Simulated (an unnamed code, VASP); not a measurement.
## One calculation of MoS2, two programs

Contents of INCAR:

```
SYSTEM = MoS2
PREC = Accurate
ENCUT = 520
EDIFF = 1E-7
ISMEAR = -1
SIGMA = 0.05
LREAL = .False.
LASPH = .True.
NELM = 80
ALGO = Normal
ISIF = 2
LWAVE = .False.
LCHARG = .False.
GGA = PE
NBANDS = 20
```

Contents of KPOINTS:

```
regular mesh
0
Gamma
  10 10 10
  0 0 0
```

The input POSCAR:

```
MoS2
1.0
    1.5586460310      0.8998847055      6.0668817029
   -1.5586460310      0.8998847055      6.0668817029
    0.0000000000     -1.7997694111      6.0668817029
Mo S
1 2
Direct
    0.0000000000      0.0000000000      0.0000000000
    0.4170000000      0.4170000000      0.4170000000
    0.2500000000      0.2500000000      0.2500000000
```

The input input.yaml:

```yaml
crystal:
  lattice:
    - [1.558646031, 0.8998847055, 6.0668817029]
    - [-1.558646031, 0.8998847055, 6.0668817029]
    - [0.0, -1.7997694111, 6.0668817029]
  atoms:
    - { symbol: Mo, position: [0.0, 0.0, 0.0] }
    - { symbol: S, position: [0.417, 0.417, 0.417] }
    - { symbol: S, position: [0.25, 0.25, 0.25] }
kpoints:
  mp_grid: { grid: [10, 10, 10] }
scf:
  occupations: { method: fermi_dirac, width: 0.05 }
hamiltonian:
  xc: pbe
  pseudopotentials: { kind: all_electron, lapw: { basis_error: 0.001 } }
output:
  forces: true
  stress: true
  eigenvalues: true
```

Change from the starting cell: volume scaled by 0.96.

Alike in both runs: task single point; functional PBE; k mesh 10 × 10 × 10; occupations fermi-dirac, width 0.05 eV; no spin polarisation.

|  | VASP | unnamed code |
| --- | --- | --- |
| version | VASP 6.6.1 | unnamed code |
| potentials or method | VASP PAW PBE potentials, release 64 (Mo_sv, S), cutoff 520 eV | all-electron LAPW, scalar-relativistic |

```tsv
	VASP	unnamed code	unnamed code less VASP
gap on the k mesh at the Fermi level (eV)	0.93	0.92	-0.014
least direct gap on the mesh (eV)	2.07	2.07	-0.004
pressure (GPa)	12.5	12.7	+0.20
traceless stress, the component that is largest in VASP (GPa)	2.07	2.12	+0.050
rms of the force components (eV/Å)	0.567	0.577	+0.0096
```

Atom by atom the forces differ by 0.010 eV/Å (rms over components). The unnamed code ran all-electron here, and VASP with PAW potentials.

How long it took:

|  | VASP | unnamed code |
| --- | --- | --- |
| wall time | not given | 62 s |
| run on | 1 core | 2 threads |
| processor | Intel Xeon Platinum 8375C (Ice Lake) | Arm Neoverse V1 |
| launch command | `mpirun -np 1 vasp_std > vasp.out` | `dft run input.yaml --threads 2 --pin off --max-ram 6144MiB --backend cpu --events-out ev --progress --plain --runs-dir out` |

Each run was timed once on a shared host, so it is rough. A time includes anything else that the run computed. The unnamed code was a development build.
